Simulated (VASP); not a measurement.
Here is a VASP 6.6.1 calculation.

INCAR

```
SYSTEM = As
PREC = Accurate
ENCUT = 400
EDIFF = 1E-6
ISMEAR = 0
SIGMA = 0.04
LREAL = .FALSE.
LASPH = .TRUE.
NELM = 120
ALGO = Normal
ISIF = 2
LWAVE = .FALSE.
LCHARG = .FALSE.
LDIPOL = .TRUE.
IDIPOL = 3
DIPOL = 0.5 0.5 0.625
GGA = PE
IVDW = 13
NBANDS = 12
GGA_COMPAT = .FALSE.
NELMDL = -8
```

Contents of KPOINTS:

```
regular mesh
0
G
  12 12 1
  0 0 0
```

File POSCAR:

```
As
1.0
    3.6114956364      0.0000000000      0.0000000000
   -1.8057478182      3.1276469668      0.0000000000
    0.0000000000      0.0000000000     22.5000000000
As
2
Direct
    0.3333333333      0.6666666667      0.5946984928
    0.0000000000      0.0000000000      0.6560421299
```

Potentials or basis: VASP PAW PBE potentials, release 64 (As).

The run is started by

```sh
$ cat potpaw_PBE.64/As/POTCAR > POTCAR
$ mpirun -np 1 vasp_std > vasp.out
```

Estimate the largest force.

0.157 eV/Å.

Predict the band gap on the k mesh.

1.69 eV (least direct gap 1.94 eV).

Estimate the dispersion energy per atom.

-0.242 eV.

Forces in eV/Å, atoms in the order of the input:
```
As   0.000  0.000 -0.157
As   0.000  0.000  0.157
```

Cost: the PBE+D4 single point behind this (2 atoms in its input) needed 54 s (wall time) on one MPI rank of Intel Xeon (Emerald Rapids). The host was shared with other jobs.
